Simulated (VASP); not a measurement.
# ZnCd3Te4 (P4/mmm) in VASP: further runs

Runs on ZnCd3Te4. Level: PBE. Tasks: single point.

Everything below comes from runs of VASP 6.6.1. Logs are shortened: lines on timing, memory, paths and dates and some standing lists are left out, and cuts for length are marked.

### Step 1. The cell of the first run

The structure is tetragonal, space group P4/mmm (No. 123). Conventional cell: a = 4.300 Å, b = 4.300 Å, c = 12.163 Å, α = 90.00°, β = 90.00°, γ = 90.00°. Within 4.0 Å of Zn (site symmetry 4/mmm) lie 6 Te at 3.04 Å. Within 4.0 Å of Cd (site symmetry 4mm) lie 6 Te at 3.04 Å. Cd (site symmetry 4/mmm) has 6 Te at 3.04 Å within 4.0 Å. Te (site symmetry 4mm) has 5 Cd at 3.04 Å and 1 Zn at 3.04 Å within 4.0 Å. Within 4.0 Å of Te (site symmetry 4/mmm) lie 6 Cd at 3.04 Å. Within 4.0 Å of Te (site symmetry 4/mmm) lie 4 Zn at 3.04 Å and 2 Cd at 3.04 Å.

### Step 2. Single point, PBE

INCAR reads:

```
SYSTEM = ZnCd3Te4
PREC = Accurate ; ENCUT = 500
EDIFF = 1E-6 ; ISMEAR = 0
SIGMA = 0.1 ; LREAL = .FALSE.
LASPH = .TRUE. ; NELM = 120
ALGO = Normal ; ISIF = 2
LWAVE = .FALSE. ; LCHARG = .FALSE.
GGA = PE ; NBANDS = 46
GGA_COMPAT = .FALSE.
```

KPOINTS reads:

```
regular mesh
0
G
  4 4 2
  0 0 0
```

POSCAR reads:

```
ZnCd3Te4
1.0
    4.3002804000      0.0000000000      0.0000000000
    0.0000000000      4.3002804000      0.0000000000
    0.0000000000      0.0000000000     12.1630297300
Zn Cd Te
1 3 4
Direct
    0.0000000000      0.0000000000      0.0000000000
    0.5000000000      0.5000000000      0.2500000000
    0.0000000000      0.0000000000      0.5000000000
    0.5000000000      0.5000000000      0.7500000000
    0.0000000000      0.0000000000      0.2500000000
    0.5000000000      0.5000000000      0.5000000000
    0.0000000000      0.0000000000      0.7500000000
    0.5000000000      0.5000000000      0.0000000000
```

Potentials or basis: VASP PAW PBE potentials, release 64 (Zn, Cd, Te).

Run with:

```
$ cat potpaw_PBE.64/Zn/POTCAR potpaw_PBE.64/Cd/POTCAR potpaw_PBE.64/Te/POTCAR > POTCAR
$ mpirun -np 1 vasp_std > vasp.out
```

OUTCAR:

```text
SYSTEM = ZnCd3Te4
   PREC = Accurate
   ENCUT = 500
   EDIFF = 1E-6
   ISMEAR = 0
   LREAL = .FALSE.
   LASPH = .TRUE.
   NELM = 120
   ISIF = 2
   GGA = PE

 ion  position               nearest neighbor table
   1  0.000  0.000  0.000-   8 3.04   8 3.04   8 3.04   8 3.04   5 3.04   7 3.04
   2  0.500  0.500  0.250-   5 3.04   5 3.04   5 3.04   5 3.04   8 3.04   6 3.04
   3  0.000  0.000  0.500-   6 3.04   6 3.04   6 3.04   6 3.04   7 3.04   5 3.04
   4  0.500  0.500  0.750-   7 3.04   7 3.04   7 3.04   7 3.04   8 3.04   6 3.04
   5  0.000  0.000  0.250-   2 3.04   2 3.04   2 3.04   2 3.04   3 3.04   1 3.04
   6  0.500  0.500  0.500-   3 3.04   3 3.04   3 3.04   3 3.04   4 3.04   2 3.04
   7  0.000  0.000  0.750-   4 3.04   4 3.04   4 3.04   4 3.04   1 3.04   3 3.04
   8  0.500  0.500  0.000-   1 3.04   1 3.04   1 3.04   1 3.04   4 3.04   2 3.04

  LATTYP: Found a simple tetragonal cell.
 ALAT       =     4.3002804000
 C/A-ratio  =     2.8284271254

  Lattice vectors:

 A1 = (   4.3002804000,   0.0000000000,   0.0000000000)
 A2 = (   0.0000000000,   4.3002804000,   0.0000000000)
 A3 = (   0.0000000000,   0.0000000000,  12.1630297300)

Analysis of symmetry for initial positions (statically):
=====================================================================
 Subroutine PRICEL returns:
 Original cell was already a primitive cell.

 Routine SETGRP: Setting up the symmetry group for a
 simple tetragonal supercell.

 Subroutine GETGRP returns: Found 16 space group operations
 (whereof 16 operations were pure point group operations)
 out of a pool of 16 trial point group operations.

The static configuration has the point symmetry D_4h.

Analysis of symmetry for dynamics (positions and initial velocities):
=====================================================================
 Subroutine PRICEL returns:
 Original cell was already a primitive cell.

 Routine SETGRP: Setting up the symmetry group for a
 simple tetragonal supercell.

 Subroutine GETGRP returns: Found 16 space group operations
 (whereof 16 operations were pure point group operations)
 out of a pool of 16 trial point group operations.

The dynamic configuration has the point symmetry D_4h.

 Subroutine INISYM returns: Found 16 space group operations
 (whereof 16 operations are pure point group operations),
 and found     1 'primitive' translations

----------------------------------------------------------------------------------------

                                     Primitive cell

  volume of cell :     224.9238

  direct lattice vectors                    reciprocal lattice vectors
     4.300280400  0.000000000  0.000000000     0.232542976  0.000000000  0.000000000
     0.000000000  4.300280400  0.000000000     0.000000000  0.232542976  0.000000000
     0.000000000  0.000000000 12.163029730     0.000000000  0.000000000  0.082216357

  length of vectors
     4.300280400  4.300280400 12.163029730     0.232542976  0.232542976  0.082216357

  position of ions in fractional coordinates (direct lattice)
     0.000000000  0.000000000  0.000000000
     0.500000000  0.500000000  0.250000000
     0.000000000  0.000000000  0.500000000
     0.500000000  0.500000000  0.750000000
     0.000000000  0.000000000  0.250000000
     0.500000000  0.500000000  0.500000000
     0.000000000  0.000000000  0.750000000
     0.500000000  0.500000000  0.000000000

  ion indices of the primitive-cell ions
   primitive index   ion index
                 1           1
                 2           2
                 3           3
                 4           4
                 5           5
                 6           6
                 7           7
                 8           8

----------------------------------------------------------------------------------------

 KPOINTS: regular mesh

Automatic generation of k-mesh.
 Grid dimensions read from file:
 generate k-points for:    4    4    2

 Generating k-lattice:

  Cartesian coordinates                     Fractional coordinates (reciprocal lattice)
     0.058135744  0.000000000  0.000000000     0.250000000  0.000000000  0.000000000
     0.000000000  0.058135744  0.000000000     0.000000000  0.250000000  0.000000000
     0.000000000  0.000000000  0.041108179     0.000000000  0.000000000  0.500000000

  Length of vectors
     0.058135744  0.058135744  0.041108179

  Shift w.r.t. Gamma in fractional coordinates (k-lattice)
     0.000000000  0.000000000  0.000000000

 Subroutine IBZKPT returns following result:
 ===========================================

 Found     12 irreducible k-points:

 Following reciprocal coordinates:
            Coordinates               Weight
  0.000000  0.000000  0.000000      1.000000
  0.250000  0.000000  0.000000      4.000000
  0.500000  0.000000  0.000000      2.000000
  0.250000  0.250000  0.000000      4.000000
  0.500000  0.250000  0.000000      4.000000
  0.500000  0.500000  0.000000      1.000000
  0.000000  0.000000  0.500000      1.000000
  0.250000  0.000000  0.500000      4.000000
  0.500000  0.000000  0.500000      2.000000
  0.250000  0.250000  0.500000      4.000000
  0.500000  0.250000  0.500000      4.000000
  0.500000  0.500000  0.500000      1.000000
   k-points           NKPTS =     12   k-points in BZ     NKDIM =     12   number of bands    NBANDS=     46
   number of dos      NEDOS =    301   number of ions     NIONS =      8
   total plane-waves  NPLWV =  92160
   dimension x,y,z NGX =    32 NGY =   32 NGZ =   90
   dimension x,y,z NGXF=    64 NGYF=   64 NGZF=  180
   ions per type =               1   3   4
   NGX,Y,Z   is equivalent  to a cutoff of  12.37, 12.37, 12.30 a.u.
   NGXF,Y,Z  is equivalent  to a cutoff of  24.74, 24.74, 24.60 a.u.
 SYSTEM =  ZnCd3Te4
   PREC   = accura    normal or accurate (medium, high low for compatibility)
   ISTART =      0    job   : 0-new  1-cont  2-samecut
   ICHARG =      2    charge: 1-file 2-atom 10-const
   ISPIN  =      1    spin polarized calculation?
   LNONCOLLINEAR =      F non collinear calculations
   LSORBIT =      F    spin-orbit coupling
   LASPH  =      T    aspherical Exc in radial PAW
   ENCUT  =  500.0 eV  36.75 Ry    6.06 a.u.   7.84  7.84 22.18*2*pi/ulx,y,z
   NELM   =    120;   NELMIN=  2; NELMDL= -5     # of ELM steps
   EDIFF  = 0.1E-05   stopping-criterion for ELM
   LREAL  =      F    real-space projection
   EDIFFG = 0.1E-04   stopping-criterion for IOM
   NSW    =      0    number of steps for IOM
   IBRION =     -1    ionic relax: 0-MD 1-quasi-New 2-CG
   NFREE  =      0    steps in history (QN), initial steepest desc. (CG)
   ISIF   =      2    stress and relaxation
   ISYM   =      2    0-nonsym 1-usesym 2-fastsym
   POTIM  = 0.5000    time-step for ionic-motion
   TEBEG  =    0.0;   TEEND  =   0.0 temperature during run
   PSTRESS=    0.0 pullay stress
   NELECT =      72.0000    total number of electrons
   NUPDOWN=      -1.0000    fix difference up-down
   EMIN   =  10.00;   EMAX   =-10.00  energy-range for DOS
   EFERMI =   0.00;   METHOD = LEGACY
   ISMEAR =     0;   SIGMA  =   0.10  broadening in eV -4-tet -1-fermi 0-gaus
   EFERMI_NEDOS =   21; number of points for ismear=-14 and -15
   IALGO  =     38    algorithm
   IMIX   =      4    mixing-type and parameters
     AMIX     =   0.40;   BMIX     =  1.00
     AMIX_MAG =   1.60;   BMIX_MAG =  1.00
  volume/ion in A,a.u.               =      28.12       189.73
  Fermi-wavevector in a.u.,A,eV,Ry     =   1.119886  2.116278 17.063680  1.254145
  Thomas-Fermi vector in A             =   2.256529
   LORBIT       =      0    0 simple, 1 ext, 2 COOP (PROOUT), +10 PAW based schemes
   GGA     = PE    functional components
   LHFCALC =     F    Hartree Fock is set to
   AEXX    =    0.0000 exact exchange contribution
   IVDW    =     0    specifies the selected vdW correction
   LEPSILON=     F    determine dielectric tensor
   LRPA    =     F    only Hartree local field effects (RPA)
 non-spin polarized calculation
 Gauss-broadening in eV      SIGMA  =   0.10
  energy-cutoff  :      500.00
  volume of cell :      224.92
 maximum number of plane-waves:      5772
 NGX is ok and might be reduce to    32
   NGX = 15   NGY = 15   NGZ = 45

 number of electron      72.0000005 magnetization

 Free energy of the ion-electron system (eV)
  ---------------------------------------------------
  ext. energy  EPLUGINS =         0.00000000
  ---------------------------------------------------
  free energy    TOTEN  =       -17.64900611 eV

  energy without entropy =      -17.62343116  energy(sigma->0) =      -17.63621863

 E-fermi :   3.8742     XC(G=0):  -9.6494

 val. band max:        3.8686668416   @ k =   0.5000   0.0000   0.0000
 cond. band min:       3.8970736744   @ k =   0.5000   0.0000   0.0000
 fundamental gap:      0.0284068328
 Fermi energy:         3.8742105648

 k-point     1 :       0.0000    0.0000    0.0000
  band No.  band energies     occupation
      1      -7.7046      2.00000
      2      -7.2078      2.00000
      3      -7.1342      2.00000
      4      -6.7476      2.00000
      5      -4.4977      2.00000
      6      -4.4872      2.00000
[... 38 lines left out ...]
     45       9.6343      0.00000
     46      10.9637      0.00000

 k-point     2 :       0.2500    0.0000    0.0000
  band No.  band energies     occupation
      1      -7.3864      2.00000
      2      -6.9469      2.00000
      3      -6.8986      2.00000
      4      -6.6296      2.00000
      5      -4.5476      2.00000
      6      -4.5438      2.00000
[... 38 lines left out ...]
     45       9.3650      0.00000
     46       9.4115      0.00000

 k-point     3 :       0.5000    0.0000    0.0000
  band No.  band energies     occupation
      1      -6.8045      2.00000
      2      -6.7648      2.00000
      3      -6.6168      2.00000
      4      -6.5334      2.00000
      5      -4.6251      2.00000
      6      -4.6196      2.00000
[... 430 lines left out ...]
     45      10.0108      0.00000
     46      10.0696      0.00000

 k-point    12 :       0.5000    0.5000    0.5000
  band No.  band energies     occupation
      1      -6.8621      2.00000
      2      -6.8307      2.00000
      3      -6.7773      2.00000
      4      -6.3797      2.00000
      5      -4.4833      2.00000
      6      -4.4833      2.00000
[... 38 lines left out ...]
     45      10.4769      0.00000
     46      10.7812      0.00000

------------------------ aborting loop because EDIFF is reached ----------------------------------------

  FORCE on cell =-STRESS in cart. coord.  units (eV):
  Direction    XX          YY          ZZ          XY          YZ          ZX
  --------------------------------------------------------------------------------------
  -------------------------------------------------------------------------------------
  Total       -0.0282945     -0.0282945     -1.4061906      0.0000000      0.0000000      0.0000000
  in kB       -0.2015471     -0.2015471    -10.0165798      0.0000000      0.0000000      0.0000000
  external PRESSURE =      -3.4732247 kB  Pullay stress =       0.0000000 kB

 VOLUME and BASIS-vectors are now :
 -----------------------------------------------------------------------------
  energy-cutoff  :      500.00
  volume of cell :      224.92
      direct lattice vectors                 reciprocal lattice vectors
     4.300280400  0.000000000  0.000000000     0.232542976  0.000000000  0.000000000
     0.000000000  4.300280400  0.000000000     0.000000000  0.232542976  0.000000000
     0.000000000  0.000000000 12.163029730     0.000000000  0.000000000  0.082216357

 POSITION                                       TOTAL-FORCE (eV/Angst)
 -----------------------------------------------------------------------------------
      0.00000      0.00000      0.00000         0.000000      0.000000     -0.000000
      2.15014      2.15014      3.04076         0.000000      0.000000     -0.068220
      0.00000      0.00000      6.08151         0.000000      0.000000     -0.000000
      2.15014      2.15014      9.12227        -0.000000     -0.000000      0.068220
      0.00000      0.00000      3.04076        -0.000000      0.000000     -0.307210
      2.15014      2.15014      6.08151         0.000000      0.000000     -0.000000
      0.00000      0.00000      9.12227         0.000000      0.000000      0.307210
      2.15014      2.15014      0.00000         0.000000      0.000000     -0.000000
 -----------------------------------------------------------------------------------
    total drift:                                0.000000     -0.000000      0.000000

  FREE ENERGIE OF THE ION-ELECTRON SYSTEM (eV)
  ---------------------------------------------------
  free  energy   TOTEN  =       -17.6490061086 eV

  energy  without entropy=      -17.6234311613  energy(sigma->0) =      -17.63621863
```

It took 2.3 min on 1 thread of Oxide Virtual Turin-like, shared host; peak memory 0.32 GiB.

Results:

```
Free energy            : -17.6490 eV
Pressure               : -0.3 GPa
Largest force          : 0.307 eV/Å
Band gap on the k mesh : zero (bands 36 and 37 overlap by 1.57 eV)
```

Forces in eV/Å, atoms in the order of the input:
```
Zn   0.000  0.000  0.000
Cd   0.000  0.000 -0.068
Cd   0.000  0.000  0.000
Cd   0.000  0.000  0.068
Te   0.000  0.000 -0.307
Te   0.000  0.000  0.000
Te   0.000  0.000  0.307
Te   0.000  0.000  0.000
```

Levels at points of the mesh, in eV from the Fermi level:
| k point | band 32 | band 33 | band 34 | band 35 | band 36 | band 37 | band 38 | band 39 | band 40 | band 41 |
| --- | --- | --- | --- | --- | --- | --- | --- | --- | --- | --- |
| (0.00, 0.00, 0.00) | -1.31 | -1.22 | -1.22 | -0.38 | -0.38 | -0.38 | 0.25 | 1.34 | 1.56 | 4.24 |
| (0.50, 0.00, 0.00) | -0.15 | -0.07 | -0.05 | -0.01 | 0.02 | 2.40 | 2.69 | 2.78 | 2.78 | 3.84 |
| (0.50, 0.50, 0.00) | -3.12 | -2.03 | -2.01 | -2.01 | -2.01 | -1.55 | -1.28 | 2.11 | 2.42 | 4.24 |
| (0.00, 0.00, 0.50) | -1.69 | -0.76 | -0.72 | -0.72 | -0.60 | -0.60 | -0.50 | 1.95 | 2.19 | 4.43 |
| (0.50, 0.00, 0.50) | -1.13 | -0.17 | -0.11 | -0.09 | -0.07 | 2.57 | 2.99 | 3.00 | 3.01 | 3.56 |
| (0.50, 0.50, 0.50) | -2.95 | -2.47 | -2.47 | -2.35 | -2.35 | 0.08 | 0.49 | 0.50 | 0.52 | 4.94 |

Caveat: the k points lie up to 0.37 Å⁻¹ apart, too coarse for converged energies and pressures of a metal; spin-orbit coupling is left out, which moves the levels of the heavy elements.

### Step 3. Single point, PBE

This run uses another cell than the first one, of 27.67 Å³/atom.

INCAR reads:

```
  PREC = Accurate
  ENCUT = 500
  EDIFF = 1E-6
  ISMEAR = 0
  SIGMA = 0.1
  LREAL = False
  LASPH = True
  NELM = 120
  ALGO = Normal
  ISIF = 2
  LWAVE = False
  LCHARG = True
  GGA = PE
  LELF = True
  LVHAR = True
  NBANDS = 46
  GGA_COMPAT = False
```

KPOINTS reads:

```
regular mesh
0
Gamma
  10 10 4
```

POSCAR reads:

```
ZnCd3Te4
1.0
    4.2827722248      0.0000000000      0.0000000000
    0.0000000000      4.2827722248      0.0000000000
    0.0000000000      0.0000000000     12.0664998676
Zn Cd Te
1 3 4
Direct
    0.0000000000      0.0000000000      0.0000000000
    0.5000000000      0.5000000000      0.2477536971
    0.0000000000      0.0000000000      0.5000000000
    0.5000000000      0.5000000000      0.7522463029
    0.0000000000      0.0000000000      0.2378210252
    0.5000000000      0.5000000000      0.5000000000
    0.0000000000      0.0000000000      0.7621789748
    0.5000000000      0.5000000000      0.0000000000
```

Potentials or basis: VASP PAW PBE potentials, release 64 (Zn, Cd, Te).

Run with:

```
$ cat potpaw_PBE.64/Zn/POTCAR potpaw_PBE.64/Cd/POTCAR potpaw_PBE.64/Te/POTCAR > POTCAR
$ mpirun -np 1 vasp_std > vasp.out
```

Run time: 7.7 min. Hardware: 1 thread of Oxide Virtual Turin-like, shared host; peak memory 0.62 GiB.

The run converged. Its results:

| Item | Value |
| --- | --- |
| Free energy | -17.8354 eV |
| Pressure | 0.1 GPa |
| Band gap on the k mesh | zero (bands 36 and 37 overlap by 1.61 eV) |

Forces on the atoms (eV/Å):
```
Zn   0.000  0.000  0.000
Cd   0.000  0.000  0.002
Cd   0.000  0.000  0.000
Cd   0.000  0.000 -0.002
Te   0.000  0.000 -0.003
Te   0.000  0.000  0.000
Te   0.000  0.000  0.003
Te   0.000  0.000  0.000
```

Levels at points of the mesh, in eV from the Fermi level:
```csv
k point,band 33,band 34,band 35,band 36,band 37,band 38,band 39,band 40
"(0.00, 0.00, 0.00)",-1.31,-1.31,-0.50,-0.33,-0.33,0.35,1.38,1.70
"(0.50, 0.00, 0.00)",-0.09,-0.07,-0.01,0.06,2.46,2.52,2.76,2.89
"(0.50, 0.50, 0.00)",-2.10,-2.09,-1.99,-1.99,-1.50,-1.24,2.22,2.53
"(0.00, 0.00, 0.50)",-0.85,-0.85,-0.58,-0.52,-0.47,-0.47,2.12,2.18
"(0.50, 0.00, 0.50)",-0.17,-0.15,-0.13,-0.07,2.62,2.90,3.00,3.04
"(0.50, 0.50, 0.50)",-2.64,-2.64,-2.23,-2.23,0.10,0.47,0.55,0.62
```

Caveat: spin-orbit coupling is left out, which moves the levels of the heavy elements.

The gap in the log of VASP goes by the Fermi energy; the results here count the filled bands.